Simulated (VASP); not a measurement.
Input of a VASP 6.6.1 run:

Contents of INCAR:

```
SYSTEM = BAs
PREC = Accurate ; ENCUT = 520
EDIFF = 1E-6 ; ISMEAR = -1
SIGMA = 0.02 ; LREAL = .FALSE.
LASPH = .TRUE. ; NELM = 100
ALGO = Normal ; ISIF = 2
LWAVE = .FALSE. ; LCHARG = .FALSE.
GGA = PE ; NBANDS = 11
```

The input KPOINTS:

```
Automatic mesh
0
G
  10 10 10
  0 0 0
```

The input POSCAR:

```
BAs
1.0
   -0.0159457840      2.3759218234      2.3759218234
    2.3759218234     -0.0159457840      2.3759218234
    2.3759218234      2.3759218234     -0.0159457840
B As
1 1
Direct
   -0.0002922511     -0.0002922511     -0.0002922511
    0.2502922511      0.2502922511      0.2502922511
```

Potentials or basis: VASP PAW PBE potentials, release 64 (B, As).

Command:

```bash
$ cat potpaw_PBE.64/B/POTCAR potpaw_PBE.64/As/POTCAR > POTCAR
$ mpirun -np 1 vasp_std > vasp.out
```

What does it give for the largest force?

0.012 eV/Å.

What does it give for the band gap on the k mesh?

1.11 eV (least direct gap 3.18 eV).

What does it give for the pressure?

4.3 GPa.

Stress tensor (GPa, compression positive):
```
4.30 1.04 1.04
1.04 4.30 1.04
1.04 1.04 4.30
```

Caveat: the cell differs from its parent crystal (strain along [111] -1.0%); the cell stands under pressure. A k mesh can miss the band edges.

Cost: the PBE single point behind this (2 atoms in its input) took 38 s of wall time on one MPI rank of Intel Xeon Platinum 8488C (Sapphire Rapids). The host was shared, so the time is rough.
